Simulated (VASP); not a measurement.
# Mg (R-3m) in VASP: notebook

The runs below take Mg through single point, with PBEsol.

Everything below comes from runs of VASP 6.6.1. Logs are shortened: lines on timing, memory, paths and dates and some standing lists are left out, and cuts for length are marked.

## 1. The cell of the first run

Symmetry: R-3m, No. 166, trigonal system. Conventional cell: a = 4.328 Å, b = 4.328 Å, c = 10.602 Å, α = 90.00°, β = 90.00°, γ = 120.00°. Mg (site symmetry 3m) has 4 Mg at 2.49 to 2.71 Å within 3.3 Å.

## 2. Single point, PBEsol (shortest bond scaled by 0.94)

Contents of INCAR:

```
SYSTEM = Mg
PREC = Accurate
ENCUT = 600
EDIFF = 1E-6
ISMEAR = -1
SIGMA = 0.05
LREAL = .FALSE.
LASPH = .TRUE.
NELM = 120
ALGO = Normal
ISIF = 2
LWAVE = .FALSE.
LCHARG = .FALSE.
GGA = PS
NBANDS = 9
GGA_COMPAT = .FALSE.
```

Contents of KPOINTS:

```
Automatic mesh
0
G
  9 9 9
  0 0 0
```

Contents of POSCAR:

```
Mg
1.0
    0.0000000000      3.0606187252      3.0606187252
    3.0606187252      0.0000000000      3.0606187252
    3.0606187252      3.0606187252      0.0000000000
Mg
2
Direct
   -0.1475000000     -0.1175000000     -0.1175000000
    0.1475000000      0.1175000000      0.1175000000
```

Potentials or basis: VASP PAW PBE potentials, release 64 (Mg).

Command:

```console
> cat potpaw_PBE.64/Mg/POTCAR > POTCAR
> mpirun -np 1 vasp_std > vasp.out
```

OUTCAR:

```text
SYSTEM = Mg
   PREC = Accurate
   ENCUT = 600
   EDIFF = 1E-6
   ISMEAR = -1
   LREAL = .FALSE.
   LASPH = .TRUE.
   NELM = 120
   ISIF = 2
   GGA = PS

 ion  position               nearest neighbor table
   1  0.852  0.883  0.883-   2 2.49   2 2.71   2 2.71   2 2.71
   2  0.148  0.117  0.117-   1 2.49   1 2.71   1 2.71   1 2.71

  LATTYP: Found a face centered cubic cell.
 ALAT       =     6.1212374504

  Lattice vectors:

 A1 = (   0.0000000000,   3.0606187252,   3.0606187252)
 A2 = (   3.0606187252,   0.0000000000,   3.0606187252)
 A3 = (   3.0606187252,   3.0606187252,   0.0000000000)

Analysis of symmetry for initial positions (statically):
=====================================================================
 Subroutine PRICEL returns:
 Original cell was already a primitive cell.

 Routine SETGRP: Setting up the symmetry group for a
 face centered cubic supercell.

 Subroutine GETGRP returns: Found 12 space group operations
 (whereof  4 operations were pure point group operations)
 out of a pool of 48 trial point group operations.

The static configuration has the point symmetry C_2h.
 The point group associated with its full space group is D_3d.

Analysis of symmetry for dynamics (positions and initial velocities):
=====================================================================
 Subroutine PRICEL returns:
 Original cell was already a primitive cell.

 Routine SETGRP: Setting up the symmetry group for a
 face centered cubic supercell.

 Subroutine GETGRP returns: Found 12 space group operations
 (whereof  4 operations were pure point group operations)
 out of a pool of 48 trial point group operations.

The dynamic configuration has the point symmetry C_2h.
 The point group associated with its full space group is D_3d.

 Subroutine INISYM returns: Found 12 space group operations
 (whereof  4 operations are pure point group operations),
 and found     1 'primitive' translations

----------------------------------------------------------------------------------------

                                     Primitive cell

  volume of cell :      57.3400

  direct lattice vectors                    reciprocal lattice vectors
     0.000000000  3.060618725  3.060618725    -0.163365661  0.163365661  0.163365661
     3.060618725  0.000000000  3.060618725     0.163365661 -0.163365661  0.163365661
     3.060618725  3.060618725  0.000000000     0.163365661  0.163365661 -0.163365661

  length of vectors
     4.328368510  4.328368510  4.328368510     0.282957624  0.282957624  0.282957624

  position of ions in fractional coordinates (direct lattice)
     0.852500000  0.882500000  0.882500000
     0.147500000  0.117500000  0.117500000

  ion indices of the primitive-cell ions
   primitive index   ion index
                 1           1
                 2           2

----------------------------------------------------------------------------------------

 KPOINTS: Automatic mesh

Automatic generation of k-mesh.
 Grid dimensions read from file:
 generate k-points for:    9    9    9

 Generating k-lattice:

  Cartesian coordinates                     Fractional coordinates (reciprocal lattice)
    -0.018151740  0.018151740  0.018151740     0.111111111  0.000000000  0.000000000
     0.018151740 -0.018151740  0.018151740     0.000000000  0.111111111  0.000000000
     0.018151740  0.018151740 -0.018151740     0.000000000  0.000000000  0.111111111

  Length of vectors
     0.031439736  0.031439736  0.031439736

  Shift w.r.t. Gamma in fractional coordinates (k-lattice)
     0.000000000  0.000000000  0.000000000

 Subroutine IBZKPT returns following result:
 ===========================================

 Found     85 irreducible k-points:

 Following reciprocal coordinates:
            Coordinates               Weight
  0.000000  0.000000  0.000000      1.000000
  0.111111  0.000000  0.000000      2.000000
  0.000000  0.111111  0.000000      6.000000
  0.222222  0.000000  0.000000      2.000000
  0.000000  0.222222  0.000000      6.000000
  0.333333  0.000000  0.000000      2.000000
[... 16 lines left out ...]
 -0.333333  0.111111  0.000000      6.000000
  0.000000 -0.333333  0.111111     12.000000
 [... further k-points ...]
   k-points           NKPTS =     85   k-points in BZ     NKDIM =     85   number of bands    NBANDS=      9
   number of dos      NEDOS =    301   number of ions     NIONS =      2
   total plane-waves  NPLWV =  46656
   dimension x,y,z NGX =    36 NGY =   36 NGZ =   36
   dimension x,y,z NGXF=    72 NGYF=   72 NGZF=   72
   ions per type =               2
   NGX,Y,Z   is equivalent  to a cutoff of  13.83, 13.83, 13.83 a.u.
   NGXF,Y,Z  is equivalent  to a cutoff of  27.65, 27.65, 27.65 a.u.
 SYSTEM =  Mg
   PREC   = accura    normal or accurate (medium, high low for compatibility)
   ISTART =      0    job   : 0-new  1-cont  2-samecut
   ICHARG =      2    charge: 1-file 2-atom 10-const
   ISPIN  =      1    spin polarized calculation?
   LNONCOLLINEAR =      F non collinear calculations
   LSORBIT =      F    spin-orbit coupling
   LASPH  =      T    aspherical Exc in radial PAW
   ENCUT  =  600.0 eV  44.10 Ry    6.64 a.u.   8.64  8.64  8.64*2*pi/ulx,y,z
   NELM   =    120;   NELMIN=  2; NELMDL= -5     # of ELM steps
   EDIFF  = 0.1E-05   stopping-criterion for ELM
   LREAL  =      F    real-space projection
   EDIFFG = 0.1E-04   stopping-criterion for IOM
   NSW    =      0    number of steps for IOM
   IBRION =     -1    ionic relax: 0-MD 1-quasi-New 2-CG
   NFREE  =      0    steps in history (QN), initial steepest desc. (CG)
   ISIF   =      2    stress and relaxation
   ISYM   =      2    0-nonsym 1-usesym 2-fastsym
   POTIM  = 0.5000    time-step for ionic-motion
   TEBEG  =    0.0;   TEEND  =   0.0 temperature during run
   PSTRESS=    0.0 pullay stress
   NELECT =       4.0000    total number of electrons
   NUPDOWN=      -1.0000    fix difference up-down
   EMIN   =  10.00;   EMAX   =-10.00  energy-range for DOS
   EFERMI =   0.00;   METHOD = LEGACY
   ISMEAR =    -1;   SIGMA  =   0.05  broadening in eV -4-tet -1-fermi 0-gaus
   EFERMI_NEDOS =   21; number of points for ismear=-14 and -15
   IALGO  =     38    algorithm
   IMIX   =      4    mixing-type and parameters
     AMIX     =   0.40;   BMIX     =  1.00
     AMIX_MAG =   1.60;   BMIX_MAG =  1.00
  volume/ion in A,a.u.               =      28.67       193.47
  Fermi-wavevector in a.u.,A,eV,Ry     =   0.673921  1.273526  6.179350  0.454169
  Thomas-Fermi vector in A             =   1.750485
   LORBIT       =      0    0 simple, 1 ext, 2 COOP (PROOUT), +10 PAW based schemes
   GGA     = PS    functional components
   LHFCALC =     F    Hartree Fock is set to
   AEXX    =    0.0000 exact exchange contribution
   IVDW    =     0    specifies the selected vdW correction
   LEPSILON=     F    determine dielectric tensor
   LRPA    =     F    only Hartree local field effects (RPA)
 non-spin polarized calculation
  energy-cutoff  :      600.00
  volume of cell :       57.34
 maximum number of plane-waves:      1932
   NGX = 17   NGY = 17   NGZ = 17

 number of electron       4.0000000 magnetization

 Free energy of the ion-electron system (eV)
  ---------------------------------------------------
  ext. energy  EPLUGINS =         0.00000000
  ---------------------------------------------------
  free energy    TOTEN  =        -1.40210846 eV

  energy without entropy =       -1.39459065  energy(sigma->0) =       -1.39834956

 E-fermi :   1.3444     XC(G=0):  -7.7380

 val. band max:        1.3218590298   @ k =   0.2222  -0.3333   0.4444
 cond. band min:       1.3572418419   @ k =  -0.2222   0.2222   0.0000
 fundamental gap:      0.0353828121
 Fermi energy:         1.3443563148

 k-point     1 :       0.0000    0.0000    0.0000
  band No.  band energies     occupation
      1      -4.7029      2.00000
      2       5.2017      0.00000
      3       5.5719      0.00000
      4       5.5719      0.00000
      5       6.3331      0.00000
      6       6.3331      0.00000
      7       6.5222      0.00000
      8       9.4812      0.00000
      9       9.4815      0.00000

 k-point     2 :       0.1111    0.0000    0.0000
  band No.  band energies     occupation
      1      -4.5573      2.00000
      2       4.0066      0.00000
      3       5.1912      0.00000
      4       5.1912      0.00000
      5       6.8114      0.00000
      6       6.8786      0.00000
      7       6.8786      0.00000
      8       8.8649      0.00000
      9       8.8649      0.00000

 k-point     3 :       0.0000    0.1111    0.0000
  band No.  band energies     occupation
      1      -4.5586      2.00000
      2       4.1253      0.00000
      3       4.9799      0.00000
      4       5.2206      0.00000
      5       6.7791      0.00000
      6       6.7849      0.00000
      7       6.9762      0.00000
      8       8.9380      0.00000
      9       8.9518      0.00000

 k-point     4 :       0.2222    0.0000    0.0000
  band No.  band energies     occupation
      1      -4.1233      2.00000
      2       2.2022      0.00000
      3       4.7773      0.00000
      4       4.7773      0.00000
      5       6.7529      0.00000
      6       7.2257      0.00000
      7       7.2257      0.00000
      8       8.6664      0.00000
      9       8.6664      0.00000

 k-point     5 :       0.0000    0.2222    0.0000
  band No.  band energies     occupation
      1      -4.1289      2.00000
      2       2.2714      0.00000
      3       4.6091      0.00000
      4       4.8319      0.00000
      5       6.8092      0.00000
      6       6.9524      0.00000
      7       7.1877      0.00000
      8       8.8154      0.00000
      9       8.9293      0.00000

 k-point     6 :       0.3333    0.0000    0.0000
  band No.  band energies     occupation
      1      -3.4120      2.00000
      2       0.4922      2.00000
      3       4.5377      0.00000
      4       4.5377      0.00000
      5       6.6261      0.00000
      6       6.6960      0.00000
      7       6.6960      0.00000
      8       9.0092      0.00000
      9       9.8437      0.00000
[... 169 lines left out ...]
 k-point    21 :       0.0000   -0.4444    0.1111
  band No.  band energies     occupation
      1      -2.1992      2.00000
      2      -1.0119      2.00000
      3       3.3557      0.00000
      4       4.0368      0.00000
      5       5.7288      0.00000
      6       6.7957      0.00000
      7       7.5212      0.00000
      8       9.4377      0.00000
      9      11.2785      0.00000

 k-point    22 :       0.1111    0.0000   -0.4444
  band No.  band energies     occupation
      1      -2.1961      2.00000
      2      -1.0133      2.00000
      3       3.2569      0.00000
      4       4.1563      0.00000
      5       5.8510      0.00000
      6       6.6473      0.00000
      7       7.4546      0.00000
      8       9.5072      0.00000
      9      11.3861      0.00000

 k-point    23 :      -0.3333    0.1111    0.0000
  band No.  band energies     occupation
      1      -2.9940      2.00000
      2       0.0856      2.00000
      3       3.2095      0.00000
      4       4.5137      0.00000
      5       6.3207      0.00000
      6       6.7550      0.00000
      7       7.4297      0.00000
      8       9.4741      0.00000
      9       9.7053      0.00000

 k-point    24 :       0.0000   -0.3333    0.1111
  band No.  band energies     occupation
      1      -3.0197      2.00000
      2       0.1563      2.00000
      3       3.2114      0.00000
      4       4.4141      0.00000
      5       6.2047      0.00000
      6       6.7369      0.00000
      7       7.4533      0.00000
      8       9.5701      0.00000
      9       9.6398      0.00000

 [... further k-points ...]

------------------------ aborting loop because EDIFF is reached ----------------------------------------

  FORCE on cell =-STRESS in cart. coord.  units (eV):
  Direction    XX          YY          ZZ          XY          YZ          ZX
  --------------------------------------------------------------------------------------
  -------------------------------------------------------------------------------------
  Total        2.4630369      2.4630369      2.4630369     -0.9027417      0.9027417     -0.9027417
  in kB       68.8214484     68.8214484     68.8214484    -25.2241422     25.2241422    -25.2241422
  external PRESSURE =      68.8214484 kB  Pullay stress =       0.0000000 kB

 VOLUME and BASIS-vectors are now :
 -----------------------------------------------------------------------------
  energy-cutoff  :      600.00
  volume of cell :       57.34
      direct lattice vectors                 reciprocal lattice vectors
     0.000000000  3.060618725  3.060618725    -0.163365661  0.163365661  0.163365661
     3.060618725  0.000000000  3.060618725     0.163365661 -0.163365661  0.163365661
     3.060618725  3.060618725  0.000000000     0.163365661  0.163365661 -0.163365661

 POSITION                                       TOTAL-FORCE (eV/Angst)
 -----------------------------------------------------------------------------------
      5.40199      5.31017      5.31017        -0.456485      0.456485      0.456485
      0.71925      0.81106      0.81106         0.456485     -0.456485     -0.456485
 -----------------------------------------------------------------------------------
    total drift:                               -0.000000     -0.000000      0.000000

  FREE ENERGIE OF THE ION-ELECTRON SYSTEM (eV)
  ---------------------------------------------------
  free  energy   TOTEN  =        -1.4021084629 eV

  energy  without entropy=       -1.3945906477  energy(sigma->0) =       -1.39834956
```

Run time: 30 s. Hardware: 1 thread of Intel Xeon 8481C, shared host; peak memory 0.22 GiB.

What came out:

```
Free energy            : -1.4021 eV
Pressure               : 6.9 GPa
Largest force          : 0.791 eV/Å
Band gap on the k mesh : zero (bands 2 and 3 overlap by 4.78 eV)
```

Forces in eV/Å, atoms in the order of the input:
```
Mg  -0.456  0.456  0.456
Mg   0.456 -0.456 -0.456
```

Stress tensor (GPa, compression positive):
```
 6.88 -2.52 -2.52
-2.52  6.88  2.52
-2.52  2.52  6.88
```

Levels at points of the mesh, in eV from the Fermi level:
```tsv
k point	band 1	band 2	band 3	band 4	band 5	band 6	band 7
(0.00, 0.00, 0.00)	-6.05	3.86	4.23	4.23	4.99	4.99	5.18
```

Caveat: the cell differs from its parent crystal (shortest bond scaled by 0.94); the cell stands under pressure; the PAW data sets were made with another functional, which shifts forces and pressure a little.

(Continued in part 2 of 2.)

The gap in the log of VASP goes by the Fermi energy; the results here count the filled bands.